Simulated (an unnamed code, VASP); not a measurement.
**GeH2: VASP beside the unnamed code**

```xyz
3
Lattice="0.0000 2.4367 2.4367 2.4367 0.0000 2.4367 2.4367 2.4367 0.0000" Properties=species:S:1:pos:R:3 pbc="T T T"
Ge    0.0000    0.0000    0.0000
H     3.6551    3.6551    3.6551
H     1.2184    1.2184    1.2184
```

Alike in both runs: functional PBE; k mesh 8 × 8 × 8; occupations gaussian, width 0.1 eV; no spin polarisation.

The unnamed code relaxed the structure, and its values are those at the end. VASP's run is a single point on that final structure, the one shown.

|  | VASP | unnamed code |
| --- | --- | --- |
| version | VASP 6.6.1 | unnamed code |
| potentials or method | VASP PAW PBE potentials, release 64 (Ge_d, H), cutoff 520 eV | scalar-relativistic, plane waves, PAW |
| valence electrons in the cell | 16 | 16 |

The unnamed code gave:

* gap on the k mesh at the Fermi level (eV): none
* pressure (GPa): 0.3

Problem. What did VASP give for the same quantities?

Solution. gap on the k mesh at the Fermi level (eV): none; pressure (GPa): 0.2.

A gap of «none» marks a metal or a gap that the smearing closes.

Run times:

- unnamed code: 4.1 s of wall time on 1 thread (processor not recorded), started by `dft run input.yaml --threads 1 --pin off --max-ram 1331MiB --backend cpu --events-out ev --progress --plain --runs-dir out`.

Each run was timed once on a host shared with other jobs, which can slow it. The unnamed code's time covers its whole relaxation, of 10 steps. The unnamed code was a development build. These times show the scale of the cost.
